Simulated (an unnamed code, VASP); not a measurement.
# BAs: VASP beside the unnamed code

```
CELL_PARAMETERS angstrom
0.00000 2.38965 2.35472
2.38965 0.00000 2.35472
2.38965 2.38965 0.00000
ATOMIC_POSITIONS crystal
B 0.00000 0.00000 0.00000
As 0.25000 0.25000 0.25000
```

Change from the starting cell: strained cell.

Alike in both runs: functional LDA; k mesh 8 × 8 × 8; occupations gaussian, width 0.02 eV; no spin polarisation.

The unnamed code relaxed the structure, and its values are those at the end. VASP's run is a single point on that final structure, the one shown.

```csv
,VASP,unnamed code
version,VASP 6.6.1,unnamed code
potentials or method,"VASP PAW LDA potentials, release 64 (B, As)","scalar-relativistic, plane waves, PAW"
plane-wave cutoff (eV),500,420
valence electrons in the cell,8,18
```

```tsv
	VASP	unnamed code	unnamed code less VASP
gap on the k mesh at the Fermi level (eV)	0.90	0.91	+0.008
least direct gap on the mesh (eV)	3.11	3.11	+0.003
pressure (GPa)	-1.2	-2.2	-0.93
```

The unnamed code warns that its potentials were made for another functional, while VASP's fit it. LDA's correlation is that of Perdew and Zunger in VASP and of Perdew and Wang (1992) in the unnamed code. VASP's potentials hold 8 valence electrons a cell and the unnamed code's 18, so a difference there can come from the potentials and not from the codes. The unnamed code's warnings: stress scf threshold loose.

How long it took:

- unnamed code: 0.75 s of wall time on 4 threads of an AMD EPYC 7R13 (Zen 3), started by `dft run input.yaml --threads 4 --pin off --max-ram 10240MiB --backend cpu --events-out ev --progress --plain --runs-dir out`.

Each time is that of a single run on a host shared with other jobs, which can slow it. The unnamed code's time covers its whole relaxation. The unnamed code was a development build.
